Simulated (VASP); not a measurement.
Write the native input for VASP 6.6.1 that does the following.

```
Task                   : single point
Functional             : PBE
Potentials or basis    : VASP PAW PBE potentials, release 64 (W_sv, Si)
Cutoff                 : 520 eV
k mesh                 : 15 × 15 × 15
Occupations            : fermi-dirac, width 0.05 eV
Spin                   : no spin polarisation
Dipole correction      : no
Further INCAR settings : ALGO = Normal; EDIFF = 1e-07; NBANDS = 18
```

The structure of Si2W (MoSi2 type) lies in POSCAR:

```
Si2W
1.0
   -1.6144406604      1.6144406604      3.9338054746
    1.6144406604     -1.6144406604      3.9338054746
    1.6144406604      1.6144406604     -3.9338054746
W Si
1 2
Direct
    0.0000000000      0.0000000000      0.0000000000
    0.3345621387      0.3345621387      0.0000000000
   -0.3345621387     -0.3345621387      0.0000000000
```

These files were run (other wordings do the same):

INCAR

```
  PREC = Accurate
  ENCUT = 520
  EDIFF = 1E-7
  ISMEAR = -1
  SIGMA = 0.05
  LREAL = F
  LASPH = T
  NELM = 80
  ALGO = Normal
  ISIF = 2
  LWAVE = F
  LCHARG = F
  GGA = PE
  NBANDS = 18
```

KPOINTS

```
Automatic mesh
0
Gamma
  15 15 15
```

Potentials or basis: VASP PAW PBE potentials, release 64 (W_sv, Si).

The run is started by

```bash
$ cat potpaw_PBE.64/W_sv/POTCAR potpaw_PBE.64/Si/POTCAR > POTCAR
$ mpirun -np 1 vasp_std > vasp.out
```

Results of the run:

- Pressure: 0.1 GPa
- Band gap on the k mesh: zero (bands 11 and 12 overlap by 1.20 eV)

Caveat: spin-orbit coupling is left out, which moves the levels of the heavy elements.

Wall time 3.3 min on 1 thread of AMD EPYC 9R45 96-Core Processor (Zen 5), on a shared host, peak memory 0.33 GiB.
